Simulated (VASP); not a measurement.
# BaS (F-43m) in VASP: elastic constants with PBE

Aim: the elastic constants of BaS with PBE.

Everything below comes from runs of VASP 6.6.1. Logs are shortened: lines on timing, memory, paths and dates and some standing lists are left out, and cuts for length are marked.

**1. The cell of the first run**

Symmetry: F-43m, No. 216, cubic system. Conventional cell: a = 6.886 Å, b = 6.886 Å, c = 6.886 Å, α = 90.00°, β = 90.00°, γ = 90.00°. Ba (site symmetry -43m) has 4 S at 2.98 Å within 3.9 Å. Within 3.9 Å of S (site symmetry -43m) lie 4 Ba at 2.98 Å.

**2. Elastic constants, PBE**

INCAR reads:

```
PREC = Accurate
ENCUT = 600
EDIFF = 1E-8
ISMEAR = 0
SIGMA = 0.01
LREAL = False
LASPH = True
NELM = 100
ALGO = Normal
ISIF = 3
LWAVE = False
LCHARG = False
GGA = PE
NBANDS = 15
IBRION = 6
NFREE = 2
POTIM = 0.015
NSW = 1
```

KPOINTS reads:

```
Automatic mesh
0
Gamma
  6 6 6
```

POSCAR reads:

```
BaS
1.0
    0.0000000000      3.4429000000      3.4429000000
    3.4429000000      0.0000000000      3.4429000000
    3.4429000000      3.4429000000      0.0000000000
Ba S
1 1
Direct
    0.0000000000      0.0000000000      0.0000000000
    0.2500000000      0.2500000000      0.2500000000
```

Potentials or basis: VASP PAW PBE potentials, release 64 (Ba_sv, S).

On the command line:

```bash
$ cat potpaw_PBE.64/Ba_sv/POTCAR potpaw_PBE.64/S/POTCAR > POTCAR
$ mpirun -np 1 vasp_std > vasp.out
```

OUTCAR:

```text
PREC = Accurate
   ENCUT = 600
   EDIFF = 1E-8
   ISMEAR = 0
   LREAL = False
   LASPH = True
   NELM = 100
   ISIF = 3
   GGA = PE
   IBRION = 6
   NFREE = 2
   POTIM = 0.015
   NSW = 1

 ion  position               nearest neighbor table
   1  0.000  0.000  0.000-   2 2.98   2 2.98   2 2.98   2 2.98
   2  0.250  0.250  0.250-   1 2.98   1 2.98   1 2.98   1 2.98

  LATTYP: Found a face centered cubic cell.
 ALAT       =     6.8858000000

  Lattice vectors:

 A1 = (   0.0000000000,   3.4429000000,   3.4429000000)
 A2 = (   3.4429000000,   0.0000000000,   3.4429000000)
 A3 = (   3.4429000000,   3.4429000000,   0.0000000000)

Analysis of symmetry for initial positions (statically):
=====================================================================
 Subroutine PRICEL returns:
 Original cell was already a primitive cell.

 Routine SETGRP: Setting up the symmetry group for a
 face centered cubic supercell.

 Subroutine GETGRP returns: Found 24 space group operations
 (whereof 24 operations were pure point group operations)
 out of a pool of 48 trial point group operations.

The static configuration has the point symmetry T_d .

Analysis of symmetry for dynamics (positions and initial velocities):
=====================================================================
 Subroutine PRICEL returns:
 Original cell was already a primitive cell.

 Routine SETGRP: Setting up the symmetry group for a
 face centered cubic supercell.

 Subroutine GETGRP returns: Found 24 space group operations
 (whereof 24 operations were pure point group operations)
 out of a pool of 48 trial point group operations.

The dynamic configuration has the point symmetry T_d .

 Subroutine INISYM returns: Found 24 space group operations
 (whereof 24 operations are pure point group operations),
 and found     1 'primitive' translations

----------------------------------------------------------------------------------------

                                     Primitive cell

  volume of cell :      81.6212

  direct lattice vectors                    reciprocal lattice vectors
     0.000000000  3.442900000  3.442900000    -0.145226408  0.145226408  0.145226408
     3.442900000  0.000000000  3.442900000     0.145226408 -0.145226408  0.145226408
     3.442900000  3.442900000  0.000000000     0.145226408  0.145226408 -0.145226408

  length of vectors
     4.868995874  4.868995874  4.868995874     0.251539517  0.251539517  0.251539517

  position of ions in fractional coordinates (direct lattice)
     0.000000000  0.000000000  0.000000000
     0.250000000  0.250000000  0.250000000

  ion indices of the primitive-cell ions
   primitive index   ion index
                 1           1
                 2           2

----------------------------------------------------------------------------------------

 KPOINTS: Automatic mesh

Automatic generation of k-mesh.
 Grid dimensions read from file:
 generate k-points for:    6    6    6

 Generating k-lattice:

  Cartesian coordinates                     Fractional coordinates (reciprocal lattice)
    -0.024204401  0.024204401  0.024204401     0.166666667  0.000000000  0.000000000
     0.024204401 -0.024204401  0.024204401     0.000000000  0.166666667  0.000000000
     0.024204401  0.024204401 -0.024204401     0.000000000  0.000000000  0.166666667

  Length of vectors
     0.041923253  0.041923253  0.041923253

[... 96 lines left out ...]

  FORCE on cell =-STRESS in cart. coord.  units (eV):
  Direction    XX          YY          ZZ          XY          YZ          ZX
  --------------------------------------------------------------------------------------
  -------------------------------------------------------------------------------------
  Total        1.3144762      1.3144762      1.3144762      0.0000000      0.0000000     -0.0000000
  in kB       25.8023982     25.8023982     25.8023982      0.0000000      0.0000000     -0.0000000
  external PRESSURE =      25.8023982 kB  Pullay stress =       0.0000000 kB
[... 89 lines left out ...]
  FREE ENERGIE OF THE ION-ELECTRON SYSTEM (eV)
  ---------------------------------------------------
  free  energy   TOTEN  =        -9.6625944955 eV

  energy  without entropy=       -9.6625944955  energy(sigma->0) =       -9.66259450

[... ionic steps 4 to 14 ...]

--------------------------------------- Ionic step       15  -------------------------------------------

 number of electron      16.0000000 magnetization

------------------------ aborting loop because EDIFF is reached ----------------------------------------
[... 67 lines left out ...]
--------------------------------------- Ionic step       17  -------------------------------------------

 number of electron      16.0000000 magnetization

 Free energy of the ion-electron system (eV)
  ---------------------------------------------------
  ext. energy  EPLUGINS =         0.00000000
  ---------------------------------------------------
  free energy    TOTEN  =        -9.68394899 eV

  energy without entropy =       -9.68394899  energy(sigma->0) =       -9.68394899

 E-fermi :   0.2282     XC(G=0):  -7.4223

 val. band max:        0.1033727825   @ k =  -0.3333   0.5000   0.1667
 cond. band min:       2.9643533312   @ k =   0.0000   0.0000   0.0000
 fundamental gap:      2.8609805487
 Fermi energy:         0.2282078931

 k-point     1 :       0.0000    0.0000    0.0000
  band No.  band energies     occupation
      1     -25.8056      2.00000
      2     -11.0062      2.00000
      3     -11.0047      2.00000
      4     -11.0030      2.00000
      5      -9.9088      2.00000
      6      -0.7017      2.00000
      7      -0.6984      2.00000
      8      -0.6945      2.00000
      9       2.9644      0.00000
     10       5.2303      0.00000
     11       5.2306      0.00000
     12       7.2642      0.00000
     13       7.3051      0.00000
     14       7.3447      0.00000
[... 401 lines left out ...]
      2     -11.8268      2.00000
      3     -11.1199      2.00000
      4     -11.0767      2.00000
      5      -9.0122      2.00000
      6      -0.6563      2.00000
      7      -0.3281      2.00000
      8      -0.2793      2.00000
      9       4.1634      0.00000
     10       4.9339      0.00000
     11       5.5763      0.00000
     12       6.4941      0.00000
     13       6.8571      0.00000
     14       7.6347      0.00000
     15       9.0188      0.00000

 [... further k-points ...]
[... 5 lines left out ...]
  --------------------------------------------------------------------------------------
  -------------------------------------------------------------------------------------
  Total        1.3146774      1.3164118      1.3164118      0.0000000      0.1019788      0.0000000
  in kB       25.8063488     25.8403944     25.8403944      0.0000000      2.0017835      0.0000000
  external PRESSURE =      25.8290459 kB  Pullay stress =       0.0000000 kB
[... 17 lines left out ...]
  FREE ENERGIE OF THE ION-ELECTRON SYSTEM (eV)
  ---------------------------------------------------
  free  energy   TOTEN  =        -9.6839489879 eV

  energy  without entropy=       -9.6839489879  energy(sigma->0) =       -9.68394899

 INTERNAL STRAIN TENSORS FROM STRAINED CELLS
 ============================================

 INTERNAL STRAIN TENSOR FOR ION    1 for displacements in x,y,z  (eV/Angst):
          X           Y           Z          XY          YZ          ZX
  --------------------------------------------------------------------------------
  x     0.00000    -0.00000     0.00000    -0.00000     6.80168    -0.00000
  y    -0.00000     0.00000     0.00000    -0.00000     0.00000     6.80146
  z     0.00000    -0.00000    -0.00000     6.80111    -0.00000     0.00000

 INTERNAL STRAIN TENSORS FROM DISPLACED ATOMS
 ============================================

 INTERNAL STRAIN TENSOR FOR ION    1 for displacements in x,y,z  (eV/Angst):
          X           Y           Z          XY          YZ          ZX
  --------------------------------------------------------------------------------
  x     0.00000     0.00000     0.00000     0.00000     6.80369     0.00000
  y     0.00000     0.00000     0.00000     0.00000     0.00000     6.80369
  z     0.00000     0.00000     0.00000     6.80369     0.00000     0.00000

 INTERNAL STRAIN TENSOR FOR ION    2 for displacements in x,y,z  (eV/Angst):
          X           Y           Z          XY          YZ          ZX
  --------------------------------------------------------------------------------
  x     0.00000     0.00000     0.00000     0.00000    -6.80311     0.00000
  y     0.00000     0.00000     0.00000     0.00000     0.00000    -6.80311
  z     0.00000     0.00000     0.00000    -6.80311     0.00000     0.00000

 Eigenvectors and eigenvalues of the dynamical matrix
 ----------------------------------------------------

   1 f  =    6.367858 THz    40.010432 2PiTHz  212.408878 cm-1    26.335333 meV
             X         Y         Z           dx          dy          dz
      0.000000  0.000000  0.000000     0.000000    0.435093    0.000000
      1.721450  1.721450  1.721450     0.000000   -0.900386    0.000000
[... 21 lines left out ...]
   6 f/i=    0.000050 THz     0.000312 2PiTHz    0.001654 cm-1     0.000205 meV
             X         Y         Z           dx          dy          dz
      0.000000  0.000000  0.000000     0.000000    0.000000    0.900386
      1.721450  1.721450  1.721450     0.000000    0.000000    0.435093

--------------------------------------------------------------------------------------------------------

 ELASTIC MODULI CONTR FROM IONIC RELAXATION (kBar)
 Direction    XX          YY          ZZ          XY          YZ          ZX
 --------------------------------------------------------------------------------
 XX           0.0000      0.0000      0.0000      0.0000      0.0000      0.0000
 YY           0.0000      0.0000      0.0000      0.0000      0.0000      0.0000
 ZZ           0.0000      0.0000      0.0000      0.0000      0.0000      0.0000
 XY           0.0000      0.0000      0.0000   -210.6508      0.0000      0.0000
 YZ           0.0000      0.0000      0.0000      0.0000   -210.6508      0.0000
 ZX           0.0000      0.0000      0.0000      0.0000      0.0000   -210.6508
 --------------------------------------------------------------------------------

 TOTAL ELASTIC MODULI (kBar)
 Direction    XX          YY          ZZ          XY          YZ          ZX
 --------------------------------------------------------------------------------
 XX         345.4513    352.3984    352.3984     -0.0000     -0.0000     -0.0000
 YY         352.3984    345.4513    352.3984      0.0000      0.0000      0.0000
 ZZ         352.3984    352.3984    345.4513     -0.0000      0.0000     -0.0000
 XY          -0.0000      0.0000     -0.0000     43.9558      0.0000     -0.0000
 YZ          -0.0000      0.0000      0.0000      0.0000     43.9558      0.0000
 ZX          -0.0000      0.0000     -0.0000     -0.0000      0.0000     43.9558
 --------------------------------------------------------------------------------
```

It took 11 min on 1 thread of Intel Xeon Platinum 8488C (Sapphire Rapids), shared host; peak memory 0.36 GiB.

Results:

```
Elastic constants C11, C12, C44                         : 37, 38, 4 GPa
Voigt bulk modulus                                      : 38 GPa
Highest phonon frequency at Γ, LO-TO splitting left out : 212 cm⁻¹
```

Phonon frequencies in cm⁻¹ (negative: imaginary):
```
              q point        frequencies
(0.000, 0.000, 0.000)  0 0 0 212 212 212
```

Elastic tensor in Voigt notation (GPa, in the Cartesian axes of the cell as first typed):
```
37 38 38  0  0  0
38 37 38  0  0  0
38 38 37  0  0  0
 0  0  0  4  0  0
 0  0  0  0  4  0
 0  0  0  0  0  4
```

Clamped-ion elastic tensor (GPa):
```
37 38 38  0  0  0
38 37 38  0  0  0
38 38 37  0  0  0
 0  0  0 25  0  0
 0  0  0  0 25  0
 0  0  0  0  0 25
```

Pressure term: the cell is under a pressure of 2.6 GPa, the mean of the first three numbers on OUTCAR's first "in kB" line. With IBRION = 6, VASP's tables follow a convention in which the nine constants of the upper-left block (C11, C12, …, C33) lack the cell's pressure, while stability, moduli and sound speeds follow from the slopes of stress against strain, which include it. So 2.6 GPa was added to those nine, and the others, such as C44, are unchanged. That makes C11 37 GPa in place of 35, and the Voigt bulk modulus 38 GPa in place of 35. The table in the OUTCAR excerpt is as VASP printed it.

Caveat: the cell is under stress, which shifts elastic constants; the elastic tensor has a negative eigenvalue, so either the cell is unstable as it stands or the mesh is too thin; spin-orbit coupling is left out, which moves the levels of the heavy elements.
